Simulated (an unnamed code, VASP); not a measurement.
# CaAlO: VASP beside the unnamed code

```
Ca Al O
1.0
    -1.90805    2.42210    3.61567
     1.90805   -2.42210    3.61567
     1.90805    2.42210   -3.61567
Ca Al O
1 1 1
Direct
  0.00000 0.50000 0.50000
  0.50000 0.00000 0.50000
  0.50000 0.50000 0.00000
```

Alike in both runs: functional PBE; k mesh 16 × 16 × 16; occupations gaussian, width 0.1 eV; no spin polarisation.

The unnamed code relaxed the structure, and its values are those at the end. VASP's run is a single point on that final structure, the one shown.

```csv
,VASP,unnamed code
version,VASP 6.6.1,unnamed code
potentials or method,"VASP PAW PBE potentials, release 64 (Ca_sv, Al, O)","scalar-relativistic, plane waves, PAW"
plane-wave cutoff (eV),520,420
valence electrons in the cell,19,19
```

VASP gave:

| Quantity | Value |
| --- | --- |
| gap on the k mesh at the Fermi level (eV) | none |
| pressure (GPa) | 0.1 |

**Question.** Estimate the unnamed code's values.

**Answer.** gap on the k mesh at the Fermi level (eV): none; pressure (GPa): 0.0.

A gap of «none» marks a metal or a gap that the smearing closes.

Run times:

- unnamed code: 7.1 min of wall time on 1 thread of an Intel Xeon at 2.5 GHz (Skylake/Cascade Lake), started by `dft run input.yaml --threads 1 --pin off --max-ram 2560MiB --backend cpu --events-out ev --progress --plain --runs-dir out`.

Each run was timed once on a shared host, so it is rough. The unnamed code's time covers its whole relaxation, of 6 steps. The unnamed code was a development build.
